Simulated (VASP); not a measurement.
# CoCN (R3m) in VASP: electric field gradients with PBE

Aim: the electric field gradients of CoCN with PBE.

Everything below comes from runs of VASP 6.6.1. Logs are shortened: lines on timing, memory, paths and dates and some standing lists are left out, and cuts for length are marked.

## (1) The cell of the first run

The structure is trigonal, space group R3m (No. 160). Conventional cell: a = 2.804 Å, b = 2.804 Å, c = 10.821 Å, α = 90.00°, β = 90.00°, γ = 120.00°. Within 2.6 Å of Co (site symmetry 3m) lie 3 N at 1.99 Å and 3 C at 2.00 Å. C (site symmetry 3m) has 1 N at 1.27 Å within 1.7 Å. N (site symmetry 3m) has 1 C at 1.27 Å within 1.7 Å.

## (2) Electric field gradients, PBE

Input file INCAR:

```
SYSTEM = CoCN
  PREC = Accurate
  ENCUT = 520
  EDIFF = 1E-8
  ISMEAR = 0
  SIGMA = 0.1
  LREAL = .False.
  LASPH = .True.
  NELM = 120
  ALGO = Normal
  ISIF = 2
  LWAVE = .False.
  LCHARG = .False.
  GGA = PE
  LEFG = .True.
  ISYM = 0
  NBANDS = 16
  GGA_COMPAT = .False.
```

Input file KPOINTS:

```
Automatic mesh
0
Gamma
  3 1 2
  0 0 0
```

Input file POSCAR:

```
CoCN
1.0
    1.4019882300      0.8094382820      3.6070378002
   -1.4019882300      0.8094382820      3.6070378002
    0.0000000000     -1.6188765640      3.6070378002
Co C N
1 1 1
Direct
    0.9974950000      0.9974950000      0.9974950000
    0.5551223300      0.5551223300      0.5551223300
    0.4381660000      0.4381660000      0.4381660000
```

Potentials or basis: VASP PAW PBE potentials, release 64 (Co, C, N).

On the command line:

```bash
> cat potpaw_PBE.64/Co/POTCAR potpaw_PBE.64/C/POTCAR potpaw_PBE.64/N/POTCAR > POTCAR
> mpirun -np 1 vasp_std > vasp.out
```

OUTCAR:

```text
SYSTEM = CoCN
   PREC = Accurate
   ENCUT = 520
   EDIFF = 1E-8
   ISMEAR = 0
   LREAL = .False.
   LASPH = .True.
   NELM = 120
   ISIF = 2
   GGA = PE
   ISYM = 0

 ion  position               nearest neighbor table
   1  0.997  0.997  0.997-   3 1.99   3 1.99   3 1.99   2 2.00   2 2.00   2 2.00
   2  0.555  0.555  0.555-   3 1.27   1 2.00   1 2.00   1 2.00
   3  0.438  0.438  0.438-   2 1.27   1 1.99   1 1.99   1 1.99

IMPORTANT INFORMATION: All symmetrisations will be switched off!
NOSYMM: (Re-)initialisation of all symmetry stuff for point group C_1.

----------------------------------------------------------------------------------------

                                     Primitive cell

  volume of cell :      24.5601

  direct lattice vectors                    reciprocal lattice vectors
     1.401988230  0.809438282  3.607037800     0.356636375  0.205904107  0.092411932
    -1.401988230  0.809438282  3.607037800    -0.356636375  0.205904107  0.092411932
     0.000000000 -1.618876564  3.607037800     0.000000000 -0.411808214  0.092411932

  length of vectors
     3.953667035  3.953667035  3.953667035     0.422049725  0.422049725  0.422049725

  position of ions in fractional coordinates (direct lattice)
     0.997495000  0.997495000  0.997495000
     0.555122330  0.555122330  0.555122330
     0.438166000  0.438166000  0.438166000

  ion indices of the primitive-cell ions
   primitive index   ion index
                 1           1
                 2           2
                 3           3

----------------------------------------------------------------------------------------

 KPOINTS: Automatic mesh

Automatic generation of k-mesh.
 Grid dimensions read from file:
 generate k-points for:    3    1    2

 Generating k-lattice:

  Cartesian coordinates                     Fractional coordinates (reciprocal lattice)
     0.118878792  0.068634702  0.030803977     0.333333333 -0.000000000  0.000000000
    -0.356636375  0.205904107  0.092411932     0.000000000  1.000000000 -0.000000000
[... 101 lines left out ...]
  ---------------------------------------------------
  ext. energy  EPLUGINS =         0.00000000
  ---------------------------------------------------
  free energy    TOTEN  =       -23.27321883 eV

  energy without entropy =      -23.24407112  energy(sigma->0) =      -23.25864498

 E-fermi :   8.3033     XC(G=0): -12.7244

 val. band max:        8.2475642113   @ k =   0.3333  -0.0000  -0.0000
 cond. band min:       8.3540633928   @ k =  -0.0000  -0.0000   0.5000
 fundamental gap:      0.1064991816
 Fermi energy:         8.3032985286

 k-point     1 :       0.0000    0.0000    0.0000
  band No.  band energies     occupation
      1     -11.2512      2.00000
      2      -0.9120      2.00000
      3      -0.1860      2.00000
      4       4.8344      2.00000
      5       4.9244      2.00000
      6       6.0438      2.00000
[... 53 lines left out ...]
      3       1.1734      2.00000
      4       1.8645      2.00000
      5       3.0395      2.00000
      6       4.9083      2.00000
[... 8 lines left out ...]
     15      23.2333      0.00000
     16      24.4246      0.00000

------------------------ aborting loop because EDIFF is reached ----------------------------------------

  FORCE on cell =-STRESS in cart. coord.  units (eV):
  Direction    XX          YY          ZZ          XY          YZ          ZX
  --------------------------------------------------------------------------------------
  -------------------------------------------------------------------------------------
  Total       -1.0862653      2.6792259      0.6118143      1.9004475     -0.3834740      0.8703278
  in kB      -70.8624925    174.7792456     39.9116904    123.9756517    -25.0159166     56.7758190
  external PRESSURE =      47.9428145 kB  Pullay stress =       0.0000000 kB

 VOLUME and BASIS-vectors are now :
 -----------------------------------------------------------------------------
  energy-cutoff  :      520.00
  volume of cell :       24.56
      direct lattice vectors                 reciprocal lattice vectors
     1.401988230  0.809438282  3.607037800     0.356636375  0.205904107  0.092411932
    -1.401988230  0.809438282  3.607037800    -0.356636375  0.205904107  0.092411932
     0.000000000 -1.618876564  3.607037800     0.000000000 -0.411808214  0.092411932

 POSITION                                       TOTAL-FORCE (eV/Angst)
 -----------------------------------------------------------------------------------
      0.00000      0.00000     10.79401         0.155161      0.074053      0.395945
      0.00000      0.00000      6.00704        -0.171012      0.333223      0.799595
      0.00000      0.00000      4.74144         0.015850     -0.407276     -1.195539
 -----------------------------------------------------------------------------------
    total drift:                               -0.000003     -0.000025     -0.000039

  FREE ENERGIE OF THE ION-ELECTRON SYSTEM (eV)
  ---------------------------------------------------
  free  energy   TOTEN  =       -23.2732188283 eV

  energy  without entropy=      -23.2440711246  energy(sigma->0) =      -23.25864498

 Electric field gradients (V/A^2)
---------------------------------------------------------------------
 ion       V_xx      V_yy      V_zz      V_xy      V_xz      V_yz
---------------------------------------------------------------------
   1      38.153    -5.260   -32.893   -95.081     7.317   -13.238
   2      13.819    14.152   -27.972   -10.751    -2.260    -2.891
   3      16.124   -11.223    -4.901   -23.158    -7.006     0.270
---------------------------------------------------------------------

 Electric field gradients after diagonalization (V/A^2)
 (convention: |V_zz| > |V_xx| > |V_yy|)
----------------------------------------------------------------------
 ion       V_xx      V_yy      V_zz     asymmetry (V_yy - V_xx)/ V_zz
----------------------------------------------------------------------
   1     -81.780   -33.513   115.293       0.419
   2      24.742     3.652   -28.394       0.743
   3     -24.985    -5.460    30.444       0.641
----------------------------------------------------------------------

           NMR quadrupolar parameters

 Cq : quadrupolar parameter    Cq=e*Q*V_zz/h
 eta: asymmetry parameters     (V_yy - V_xx)/ V_zz
 Q  : nuclear electric quadrupole moment in mb (millibarn)
----------------------------------------------------------------------
 ion       Cq(MHz)       eta       Q (mb)
----------------------------------------------------------------------
   1       0.279       0.419       1.000
   2      -0.069       0.743       1.000
   3       0.074       0.641       1.000
----------------------------------------------------------------------
```

OSZICAR:

```text
N       E                     dE             d eps       ncg     rms          rms(c)
DAV:   1     0.879292060602E+02    0.87929E+02   -0.86553E+03   128   0.128E+03
DAV:   2    -0.232066985308E+02   -0.11114E+03   -0.10314E+03   144   0.278E+02
DAV:   3    -0.297152463450E+02   -0.65085E+01   -0.63748E+01   168   0.731E+01
DAV:   4    -0.298268203173E+02   -0.11157E+00   -0.11142E+00   160   0.970E+00
DAV:   5    -0.298302262556E+02   -0.34059E-02   -0.34059E-02   168   0.163E+00    0.252E+01
DAV:   6    -0.482996693663E+02   -0.18469E+02   -0.50252E+01   168   0.188E+02    0.555E+01
DAV:   7    -0.241206493778E+02    0.24179E+02   -0.26027E+01   168   0.132E+02    0.843E+00
DAV:   8    -0.232906541231E+02    0.83000E+00   -0.32871E+00   168   0.331E+01    0.321E+00
DAV:   9    -0.232844246456E+02    0.62295E-02   -0.37639E-01   176   0.821E+00    0.155E+00
DAV:  10    -0.232768679511E+02    0.75567E-02   -0.46258E-02   176   0.301E+00    0.751E-01
DAV:  11    -0.232734162048E+02    0.34517E-02   -0.14243E-02   184   0.133E+00    0.220E-01
DAV:  12    -0.232732364367E+02    0.17977E-03   -0.95904E-04   208   0.308E-01    0.107E-01
DAV:  13    -0.232732156586E+02    0.20778E-04   -0.11872E-04   200   0.112E-01    0.723E-02
DAV:  14    -0.232732176445E+02   -0.19860E-05   -0.53153E-05   184   0.102E-01    0.193E-02
DAV:  15    -0.232732187884E+02   -0.11439E-05   -0.88783E-06   176   0.308E-02    0.809E-03
DAV:  16    -0.232732189383E+02   -0.14989E-06   -0.12857E-06   184   0.108E-02    0.509E-03
DAV:  17    -0.232732188315E+02    0.10682E-06   -0.22992E-07   152   0.956E-03    0.182E-03
DAV:  18    -0.232732188283E+02    0.31378E-08   -0.53962E-08   160   0.286E-03
   1 F= -.23273219E+02 E0= -.23258645E+02  d E =-.291477E-01
```

stdout:

```text
POSCAR found type information on POSCAR CoC N
 POSCAR found :  3 types and       3 ions
 scaLAPACK will be used
 LDA part: xc-table for (Slater+PW92), standard interpolation
[... 24 lines left out ...]
 entering main loop
ion   1
     0.0000452    10.6508454     0.7679182     0.3021496     1.6688645    -1.3611697
     0.0000623    10.6508453     0.7679182     0.3021496     1.6688645    -1.3611697
     0.0000858    10.6508451     0.7679182     0.3021497     1.6688645    -1.3611697
     0.0001181    10.6508449     0.7679182     0.3021497     1.6688645    -1.3611697
[... 23 lines left out ...]
     0.0000281    21.8291738    -0.1612667    13.6175234     6.2571331   -12.9274650
     0.0000381    21.8291716    -0.1612667    13.6175229     6.2571324   -12.9274637
     0.0000517    21.8291680    -0.1612666    13.6175220     6.2571313   -12.9274615
     0.0000701    21.8291621    -0.1612664    13.6175206     6.2571295   -12.9274579
```

Run time: 10 s. Hardware: 1 thread of Intel Xeon 6975P-C, shared host; peak memory 0.17 GiB.

What came out:

| Quantity | Value |
| --- | --- |
| Free energy | -23.2732 eV |
| Pressure | 4.8 GPa |
| Largest force | 1.263 eV/Å |
| Band gap on the k mesh | zero (band 9 reaches 8.35 eV, above the bottom of band 10 at 6.93 eV) |

Forces on the atoms (eV/Å):
```
Co   0.155  0.074  0.396
C   -0.171  0.333  0.800
N    0.016 -0.407 -1.196
```

Levels at points of the mesh, in eV from the Fermi level:
| k point | band 5 | band 6 | band 7 | band 8 | band 9 | band 10 | band 11 | band 12 | band 13 | band 14 |
| --- | --- | --- | --- | --- | --- | --- | --- | --- | --- | --- |
| (0.00, 0.00, 0.00) | -3.38 | -2.26 | -2.20 | -1.69 | -1.54 | -1.37 | 6.42 | 6.48 | 10.19 | 10.93 |
| (0.00, 0.00, 0.50) | -5.17 | -2.47 | -0.79 | -0.51 | 0.05 | 0.62 | 1.69 | 2.64 | 9.85 | 11.47 |

Electric field gradients, principal values (V/Å²):
```
atom    least   middle  greatest (by size)
1 Co  -33.513  -81.780             115.293
 2 C    3.652   24.742             -28.394
 3 N   -5.460  -24.985              30.444
```

Caveat: the k points lie up to 2.65 Å⁻¹ apart; without QUAD_EFG the Cq values of the log hold for a quadrupole moment of 1 mb, not for the nuclei; the run has no spin polarisation; forces of over 1 eV/Å act on the atoms, so gaps and moduli don't describe the material at rest.
